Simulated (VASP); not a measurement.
Wanted: the native input for a VASP 6.6.1 run.

- Task: single point
- Functional: PBE
- Dispersion: D4
- Potentials or basis: VASP PAW PBE potentials, release 64 (H)
- Cutoff: 400 eV
- k mesh: 1 × 1 × 1
- Occupations: gaussian, width 0.02 eV
- Spin: no spin polarisation
- Dipole correction: no
- Further INCAR settings: ALGO = Normal; EDIFF = 1e-06; NBANDS = 8; NELMDL = -8

The structure of H2 lies in POSCAR:

```
H
1.0
   10.0000000000      0.0000000000      0.0000000000
    0.0000000000     10.0000000000      0.0000000000
    0.0000000000      0.0000000000     10.0000000000
H
2
Direct
    0.5000000000      0.5000000000      0.4500000000
    0.5000000000      0.5000000000      0.5500000000
```

The input as run:

INCAR

```
  ALGO = Normal
  EDIFF = 1E-6
  ENCUT = 400
  GGA = PE
  GGA_COMPAT = F
  ISIF = 2
  ISMEAR = 0
  IVDW = 13
  LASPH = T
  LCHARG = F
  LREAL = F
  LWAVE = F
  NBANDS = 8
  NELM = 120
  NELMDL = -8
  PREC = Accurate
  SIGMA = 0.02
```

KPOINTS

```
k-points
0
Gamma
  1 1 1
```

Potentials or basis: VASP PAW PBE potentials, release 64 (H).

Launch:

```console
$ cat potpaw_PBE.64/H/POTCAR > POTCAR
$ mpirun -np 1 vasp_gam > vasp.out
```

Results of the run:

| Quantity | Value |
| --- | --- |
| Largest force | 4.197 eV/Å |
| Gap between the frontier levels | 8.60 eV |
| Dispersion energy per atom | -0.003 eV |

Run time: 31 s on 1 thread of AMD EPYC 7R43 64-Core Processor (Zen 3), on a shared host, peak memory 0.57 GiB.
